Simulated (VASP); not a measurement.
# Ga4SbAs3 (Pmm2) in VASP: further runs

The runs below take Ga4SbAs3 through single point, with PBE.

Program: VASP 6.6.1. These are calculated values, not measurements. Logs are shortened: lines on timing, memory, paths and dates and some standing lists are left out, and cuts for length are marked.

## 1. The cell of the first run

It takes space group Pmm2 (No. 25, orthorhombic). The conventional cell has a = 4.094 Å, b = 8.187 Å, c = 5.773 Å, α = 90.00°, β = 90.00°, γ = 90.00°. Within 3.3 Å of As (site symmetry m) lie 4 Ga at 2.47 to 2.48 Å. As (site symmetry mm2) has 4 Ga at 2.45 to 2.48 Å within 3.2 Å. Ga (site symmetry m) has 3 As at 2.45 to 2.48 Å and 1 Sb at 2.62 Å within 3.2 Å. Within 3.3 Å of Ga (site symmetry mm2) lie 4 As at 2.48 Å. Within 3.3 Å of Ga (site symmetry mm2) lie 2 As at 2.47 Å and 2 Sb at 2.59 Å. Within 3.4 Å of Sb (site symmetry mm2) lie 4 Ga at 2.59 to 2.62 Å.

## 2. Single point, PBE

Input file INCAR:

```
SYSTEM = Ga4SbAs3
PREC = Accurate
ENCUT = 520
EDIFF = 1E-7
ISMEAR = -1
SIGMA = 0.02
LREAL = .FALSE.
LASPH = .TRUE.
NELM = 80
ALGO = Normal
ISIF = 2
LWAVE = .FALSE.
LCHARG = .TRUE.
GGA = PE
LELF = .TRUE.
LVHAR = .TRUE.
NBANDS = 46
```

Input file KPOINTS:

```
Automatic mesh
0
G
  6 4 4
  0 0 0
```

Input file POSCAR:

```
Ga4SbAs3
1.0
    4.0941651626      0.0000000000      0.0000000000
    0.0000000000      8.1866380325      0.0000000000
    0.0000000000      0.0000000000      5.7732668314
As Ga Sb
3 4 1
Direct
    0.0000000000      0.2420996401      0.0001723685
    0.5000000000      0.0000000000      0.5007149643
    0.0000000000      0.7579003599      0.0001723685
    0.5000000000      0.2369364711      0.7585944110
    0.0000000000      0.0000000000      0.2585455791
    0.5000000000      0.7630635289      0.7585944110
    0.0000000000      0.5000000000      0.2235126200
    0.5000000000      0.5000000000      0.4996932774
```

Potentials or basis: VASP PAW PBE potentials, release 64 (As, Ga_d, Sb).

Command:

```sh
$ cat potpaw_PBE.64/As/POTCAR potpaw_PBE.64/Ga_d/POTCAR potpaw_PBE.64/Sb/POTCAR > POTCAR
$ mpirun -np 1 vasp_std > vasp.out
```

OUTCAR:

```text
SYSTEM = Ga4SbAs3
   PREC = Accurate
   ENCUT = 520
   EDIFF = 1E-7
   ISMEAR = -1
   LREAL = .FALSE.
   LASPH = .TRUE.
   NELM = 80
   ISIF = 2
   GGA = PE

 ion  position               nearest neighbor table
   1  0.000  0.242  0.000-   7 2.47   4 2.48   4 2.48   5 2.48
   2  0.500  0.000  0.501-   4 2.45   6 2.45   5 2.48   5 2.48
   3  0.000  0.758  0.000-   7 2.47   6 2.48   6 2.48   5 2.48
   4  0.500  0.237  0.759-   2 2.45   1 2.48   1 2.48   8 2.62
   5  0.000  0.000  0.259-   2 2.48   2 2.48   3 2.48   1 2.48
   6  0.500  0.763  0.759-   2 2.45   3 2.48   3 2.48   8 2.62
   7  0.000  0.500  0.224-   1 2.47   3 2.47   8 2.59   8 2.59
   8  0.500  0.500  0.500-   7 2.59   7 2.59   4 2.62   6 2.62

  LATTYP: Found a simple orthorhombic cell.
 ALAT       =     4.0941651626
 B/A-ratio  =     1.4101206478
 C/A-ratio  =     1.9995866574

  Lattice vectors:

 A1 = (  -4.0941651626,   0.0000000000,   0.0000000000)
 A2 = (   0.0000000000,   0.0000000000,   5.7732668314)
 A3 = (   0.0000000000,   8.1866380325,   0.0000000000)

Analysis of symmetry for initial positions (statically):
=====================================================================
 Subroutine PRICEL returns:
 Original cell was already a primitive cell.

 Routine SETGRP: Setting up the symmetry group for a
 simple orthorhombic supercell.

 Subroutine GETGRP returns: Found  4 space group operations
 (whereof  4 operations were pure point group operations)
 out of a pool of  8 trial point group operations.

The static configuration has the point symmetry C_2v.

Analysis of symmetry for dynamics (positions and initial velocities):
=====================================================================
 Subroutine PRICEL returns:
 Original cell was already a primitive cell.

 Routine SETGRP: Setting up the symmetry group for a
 simple orthorhombic supercell.

 Subroutine GETGRP returns: Found  4 space group operations
 (whereof  4 operations were pure point group operations)
 out of a pool of  8 trial point group operations.

The dynamic configuration has the point symmetry C_2v.

 Subroutine INISYM returns: Found  4 space group operations
 (whereof  4 operations are pure point group operations),
 and found     1 'primitive' translations

----------------------------------------------------------------------------------------

[... 108 lines left out ...]
   IBRION =     -1    ionic relax: 0-MD 1-quasi-New 2-CG
   NFREE  =      0    steps in history (QN), initial steepest desc. (CG)
   ISIF   =      2    stress and relaxation
   ISYM   =      2    0-nonsym 1-usesym 2-fastsym
   POTIM  = 0.5000    time-step for ionic-motion
   TEBEG  =    0.0;   TEEND  =   0.0 temperature during run
   PSTRESS=    0.0 pullay stress
   NELECT =      72.0000    total number of electrons
   NUPDOWN=      -1.0000    fix difference up-down
   EMIN   =  10.00;   EMAX   =-10.00  energy-range for DOS
   EFERMI =   0.00;   METHOD = LEGACY
   ISMEAR =    -1;   SIGMA  =   0.02  broadening in eV -4-tet -1-fermi 0-gaus
   EFERMI_NEDOS =   21; number of points for ismear=-14 and -15
   IALGO  =     38    algorithm
   IMIX   =      4    mixing-type and parameters
     AMIX     =   0.40;   BMIX     =  1.00
     AMIX_MAG =   1.60;   BMIX_MAG =  1.00
  volume/ion in A,a.u.               =      24.19       163.23
  Fermi-wavevector in a.u.,A,eV,Ry     =   1.177483  2.225121 18.864032  1.386467
  Thomas-Fermi vector in A             =   2.313829
   LORBIT       =      0    0 simple, 1 ext, 2 COOP (PROOUT), +10 PAW based schemes
   GGA     = PE    functional components
   LHFCALC =     F    Hartree Fock is set to
   AEXX    =    0.0000 exact exchange contribution
   IVDW    =     0    specifies the selected vdW correction
   LEPSILON=     F    determine dielectric tensor
   LRPA    =     F    only Hartree local field effects (RPA)
 non-spin polarized calculation
  energy-cutoff  :      520.00
  volume of cell :      193.51
 maximum number of plane-waves:      5248
   NGX = 15   NGY = 31   NGZ = 21

 number of electron      72.0000036 magnetization

 Free energy of the ion-electron system (eV)
  ---------------------------------------------------
  ext. energy  EPLUGINS =         0.00000000
  ---------------------------------------------------
  free energy    TOTEN  =       -31.96184086 eV

  energy without entropy =      -31.96115399  energy(sigma->0) =      -31.96149742

 E-fermi :   4.3586     XC(G=0):  -9.4324

 val. band max:        4.3266399808   @ k =   0.0000   0.0000   0.0000
 cond. band min:       4.3739528581   @ k =   0.0000   0.0000   0.0000
 fundamental gap:      0.0473128774
 Fermi energy:         4.3585754200

 k-point     1 :       0.0000    0.0000    0.0000
  band No.  band energies     occupation
      1     -10.8270      2.00000
      2     -10.7979      2.00000
      3     -10.7514      2.00000
      4     -10.7376      2.00000
      5     -10.7216      2.00000
      6     -10.7073      2.00000
[... 1165 lines left out ...]
     45       9.8367      0.00000
     46       9.9086      0.00000

 [... further k-points ...]

------------------------ aborting loop because EDIFF is reached ----------------------------------------

  FORCE on cell =-STRESS in cart. coord.  units (eV):
  Direction    XX          YY          ZZ          XY          YZ          ZX
  --------------------------------------------------------------------------------------
  -------------------------------------------------------------------------------------
  Total        3.2446027      3.2546404      3.2343341      0.0000000      0.0000000      0.0000000
  in kB       26.8645477     26.9476576     26.7795256      0.0000000      0.0000000      0.0000000
  external PRESSURE =      26.8639103 kB  Pullay stress =       0.0000000 kB

 VOLUME and BASIS-vectors are now :
 -----------------------------------------------------------------------------
  energy-cutoff  :      520.00
  volume of cell :      193.51
      direct lattice vectors                 reciprocal lattice vectors
     4.094165163  0.000000000  0.000000000     0.244250039  0.000000000  0.000000000
     0.000000000  8.186638032  0.000000000     0.000000000  0.122150264  0.000000000
     0.000000000  0.000000000  5.773266831     0.000000000  0.000000000  0.173212157

 POSITION                                       TOTAL-FORCE (eV/Angst)
 -----------------------------------------------------------------------------------
      0.00000      1.98198      0.00100         0.000000      0.005725      0.002287
      2.04708      0.00000      2.89076         0.000000     -0.000000     -0.036238
      0.00000      6.20466      0.00100         0.000000     -0.005725      0.002287
      2.04708      1.93971      4.37957        -0.000000      0.014865      0.008313
      0.00000      0.00000      1.49265         0.000000     -0.000000      0.013685
      2.04708      6.24692      4.37957        -0.000000     -0.014865      0.008313
      0.00000      4.09332      1.29040         0.000000     -0.000000     -0.038688
      2.04708      4.09332      2.88486         0.000000     -0.000000      0.040041
 -----------------------------------------------------------------------------------
    total drift:                                0.000000      0.000000      0.000377

  FREE ENERGIE OF THE ION-ELECTRON SYSTEM (eV)
  ---------------------------------------------------
  free  energy   TOTEN  =       -31.9618408557 eV

  energy  without entropy=      -31.9611539881  energy(sigma->0) =      -31.96149742
```

OSZICAR:

```text
N       E                     dE             d eps       ncg     rms          rms(c)
DAV:   1     0.634964027306E+03    0.63496E+03   -0.32268E+04  3526   0.217E+03
DAV:   2     0.704862837385E+02   -0.56448E+03   -0.54555E+03  3526   0.590E+02
DAV:   3    -0.263476210865E+02   -0.96834E+02   -0.93746E+02  3836   0.168E+02
DAV:   4    -0.323283259879E+02   -0.59807E+01   -0.59363E+01  4108   0.420E+01
DAV:   5    -0.324836541547E+02   -0.15533E+00   -0.15513E+00  3998   0.689E+00    0.605E+00
DAV:   6    -0.320167700380E+02    0.46688E+00   -0.84043E-01  4620   0.102E+01    0.362E+00
DAV:   7    -0.319585266211E+02    0.58243E-01   -0.54156E-01  3834   0.356E+00    0.916E-01
DAV:   8    -0.319591446876E+02   -0.61807E-03   -0.98021E-02  4106   0.388E+00    0.246E-01
DAV:   9    -0.319610097835E+02   -0.18651E-02   -0.12930E-02  4124   0.168E+00    0.904E-02
DAV:  10    -0.319615107046E+02   -0.50092E-03   -0.23588E-03  4126   0.667E-01    0.535E-02
DAV:  11    -0.319618062647E+02   -0.29556E-03   -0.87875E-04  4038   0.259E-01    0.181E-02
DAV:  12    -0.319618365968E+02   -0.30332E-04   -0.16227E-04  4084   0.119E-01    0.694E-03
DAV:  13    -0.319618397599E+02   -0.31630E-05   -0.30547E-05  4050   0.739E-02    0.363E-03
DAV:  14    -0.319618400100E+02   -0.25016E-06   -0.53311E-06  4128   0.411E-02    0.185E-03
DAV:  15    -0.319618406258E+02   -0.61580E-06   -0.20195E-06  4442   0.101E-02    0.122E-03
DAV:  16    -0.319618407942E+02   -0.16842E-06   -0.11655E-07  2236   0.259E-03    0.569E-04
DAV:  17    -0.319618408557E+02   -0.61453E-07   -0.35520E-08  2202   0.185E-03
   1 F= -.31961841E+02 E0= -.31961497E+02  d E =-.686868E-03
```

It took 12 min on 1 thread of Oxide Virtual Turin-like, shared host; peak memory 0.43 GiB.

Results:

```yaml
Free_energy: -31.9618 eV
Pressure: 2.7 GPa
Largest_force: 0.040 eV/Å
Band_gap_on_the_k_mesh: 0.05 eV, direct
```

Forces on the atoms (eV/Å):
```
As   0.000  0.006  0.002
As   0.000  0.000 -0.036
As   0.000 -0.006  0.002
Ga   0.000  0.015  0.008
Ga   0.000  0.000  0.014
Ga   0.000 -0.015  0.008
Ga   0.000  0.000 -0.039
Sb   0.000  0.000  0.040
```

Levels at points of the mesh, in eV from the valence-band top:
```tsv
k point	band 33	band 34	band 35	band 36	band 37	band 38	band 39	band 40
(0.00, 0.00, 0.00)	-1.22	-0.18	-0.15	0.00	0.05	1.20	1.25	2.09
(0.50, 0.00, 0.00)	-2.74	-2.62	-1.62	-1.10	1.20	1.26	1.30	1.31
(0.00, 0.50, 0.00)	-1.57	-1.44	-0.73	-0.05	1.40	1.54	1.65	2.47
(0.50, 0.50, 0.00)	-2.82	-2.60	-2.46	-2.36	2.10	2.34	2.39	2.40
(0.00, 0.00, 0.50)	-1.56	-1.26	-1.20	-0.75	0.43	0.79	1.51	1.70
(0.50, 0.00, 0.50)	-1.56	-1.31	-1.27	-1.03	0.40	0.88	3.93	4.09
(0.00, 0.50, 0.50)	-1.83	-1.80	-1.78	-0.85	1.62	1.75	1.76	2.41
(0.50, 0.50, 0.50)	-2.20	-2.13	-2.00	-1.91	2.43	2.53	2.78	2.79
```

Caveat: spin-orbit coupling is left out, which moves the levels of the heavy elements.

## 3. Single point, PBE

This run uses another cell than the first one, of 25.22 Å³/atom, 1.043 times its volume.

Input file INCAR:

```
PREC = Accurate
ENCUT = 520
EDIFF = 1E-6
ISMEAR = -1
SIGMA = 0.02
LREAL = F
LASPH = T
NELM = 60
ALGO = Normal
ISIF = 2
LWAVE = F
LCHARG = F
GGA = PE
NBANDS = 46
```

Input file KPOINTS:

```
regular mesh
0
Gamma
  6 4 4
```

Input file POSCAR:

```
Ga4SbAs3
1.0
    4.1487720882      0.0000000000      0.0000000000
    0.0000000000      8.3042236687      0.0000000000
    0.0000000000      0.0000000000      5.8567727015
As Ga Sb
3 4 1
Direct
    0.0000000000      0.2423544440      0.0002902718
    0.5000000000      0.0000000000      0.5008528952
    0.0000000000      0.7576455560      0.0002902718
    0.5000000000      0.2370061277      0.7583994179
    0.0000000000      0.0000000000      0.2582992958
    0.5000000000      0.7629938723      0.7583994179
    0.0000000000      0.5000000000      0.2234427101
    0.5000000000      0.5000000000      0.5000257194
```

Potentials or basis: VASP PAW PBE potentials, release 64 (As, Ga_d, Sb).

Command:

```sh
$ cat potpaw_PBE.64/As/POTCAR potpaw_PBE.64/Ga_d/POTCAR potpaw_PBE.64/Sb/POTCAR > POTCAR
$ mpirun -np 1 vasp_std > vasp.out
```

Wall time 9.2 min (1 thread of Oxide Virtual Turin-like, shared host); peak memory 0.45 GiB.

The run converged. Its results:

```
Free energy   : -32.0339 eV
Pressure      : 0.2 GPa
Largest force : 0.005 eV/Å
```

Forces on the atoms (eV/Å):
```
As   0.000 -0.001  0.001
As   0.000  0.000 -0.001
As   0.000  0.001  0.001
Ga   0.000  0.004 -0.003
Ga   0.000  0.000  0.001
Ga   0.000 -0.004 -0.003
Ga   0.000  0.000  0.001
Sb   0.000  0.000  0.003
```

Levels at points of the mesh, in eV from the Fermi level:
| k point | band 33 | band 34 | band 35 | band 36 | band 37 | band 38 | band 39 | band 40 |
| --- | --- | --- | --- | --- | --- | --- | --- | --- |
| (0.00, 0.00, 0.00) | -1.15 | -0.23 | -0.18 | -0.16 | 0.00 | 1.24 | 1.29 | 2.01 |
| (0.50, 0.00, 0.00) | -2.61 | -2.49 | -1.55 | -1.05 | 1.26 | 1.28 | 1.32 | 1.38 |
| (0.00, 0.50, 0.00) | -1.49 | -1.36 | -0.69 | -0.05 | 1.44 | 1.49 | 1.49 | 2.34 |
| (0.50, 0.50, 0.00) | -2.67 | -2.47 | -2.34 | -2.24 | 2.10 | 2.34 | 2.36 | 2.38 |
| (0.00, 0.00, 0.50) | -1.48 | -1.21 | -1.15 | -0.71 | 0.34 | 0.69 | 1.51 | 1.72 |
| (0.50, 0.00, 0.50) | -1.49 | -1.25 | -1.22 | -0.99 | 0.30 | 0.75 | 3.81 | 3.95 |
| (0.00, 0.50, 0.50) | -1.73 | -1.72 | -1.71 | -0.80 | 1.53 | 1.65 | 1.66 | 2.26 |
| (0.50, 0.50, 0.50) | -2.09 | -2.02 | -1.90 | -1.81 | 2.30 | 2.40 | 2.64 | 2.65 |

Caveat: spin-orbit coupling is left out, which moves the levels of the heavy elements.
